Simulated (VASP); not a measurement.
Write the native input for VASP 6.6.1 that does the following.

| Quantity | Value |
| --- | --- |
| Task | relaxation of cell and atoms |
| Functional | r2SCAN |
| Potentials or basis | VASP PAW PBE potentials, release 64 (Sn_d) |
| Cutoff | 600 eV |
| k mesh | 14 × 14 × 14 |
| Occupations | fermi-dirac, width 0.1 eV |
| Spin | no spin polarisation |
| Target pressure | 7 GPa |
| Dipole correction | no |
| Further INCAR settings | ALGO = Normal; EDIFF = 1e-06; IBRION = 2; EDIFFG = -0.002; NSW = 100; ISIF = 3 |

The system is Sn.

```
Sn
1.0
     0.00000    3.28379    3.28379
     3.28379    0.00000    3.28379
     3.28379    3.28379    0.00000
Sn
2
Direct
  0.50000 0.50000 0.50000
  0.75000 0.75000 0.75000
```

This isn't the form of Sn at room conditions, which is tetragonal (white tin).

These files were run (other wordings do the same):

POSCAR

```
Sn
1.0
    0.0000000000      3.2837945612      3.2837945612
    3.2837945612      0.0000000000      3.2837945612
    3.2837945612      3.2837945612      0.0000000000
Sn
2
Direct
    0.5000000000      0.5000000000      0.5000000000
    0.7500000000      0.7500000000      0.7500000000
```

INCAR.step1

```
PREC     = Accurate       # precision mode
ENCUT    = 600            # plane-wave cutoff, eV
ISMEAR   = -1             # smearing method
SIGMA    = 0.1            # smearing width, eV
LREAL    = False          # projectors in reciprocal space
LASPH    = True           # aspherical terms in the spheres
NELM     = 100            # most SCF steps
GGA      = PE             # functional
ALGO     = Normal         # electronic algorithm
EDIFF    = 1E-4           # SCF threshold, eV
LWAVE    = True           # write WAVECAR
LCHARG   = False          # write CHGCAR
```

INCAR.step2

```
PREC     = Accurate       # precision mode
ENCUT    = 600            # plane-wave cutoff, eV
EDIFF    = 1E-6           # SCF threshold, eV
ISMEAR   = -1             # smearing method
SIGMA    = 0.1            # smearing width, eV
LREAL    = False          # projectors in reciprocal space
LASPH    = True           # aspherical terms in the spheres
NELM     = 100            # most SCF steps
ALGO     = Normal         # electronic algorithm
ISIF     = 3              # what is computed and relaxed
LWAVE    = False          # write WAVECAR
LCHARG   = False          # write CHGCAR
METAGGA  = R2SCAN         # meta-GGA
LMIXTAU  = True         
IBRION   = 2              # ionic algorithm
NSW      = 100            # ionic steps
EDIFFG   = -0.002         # ionic threshold
PSTRESS  = 70.0         
ISTART   = 1
```

KPOINTS

```
regular mesh
0
Gamma
  14 14 14
```

Potentials or basis: VASP PAW PBE potentials, release 64 (Sn_d).

Run with:

```bash
$ cat potpaw_PBE.64/Sn_d/POTCAR > POTCAR
$ cp INCAR.step1 INCAR
$ mpirun -np 1 vasp_std > vasp.out
$ cp INCAR.step2 INCAR
$ mpirun -np 1 vasp_std > vasp.out
```

It gave:

| Item | Value |
| --- | --- |
| Relaxed volume | 31.37 Å³/atom |
| Relaxed cell | a = 4.460 Å, b = 4.460 Å, c = 4.460 Å, α = 60.00°, β = 60.00°, γ = 60.00° |
| Space group after relaxing (to 0.1 Å) | Fd-3m (No. 227) |
| Energy change on relaxing (the run minimises the enthalpy) | +78.5 meV/atom |
| Ionic steps | 8 |
| Pressure after relaxing | 7.0 GPa |

Caveat: the cell is relaxed towards a set pressure, so the run minimises the enthalpy, not the energy; the PAW data sets were made with another functional, which shifts forces and pressure a little.

It took 53 min on 1 thread of Oxide Virtual Turin-like Processor, with other jobs on the host, peak memory 0.32 GiB.
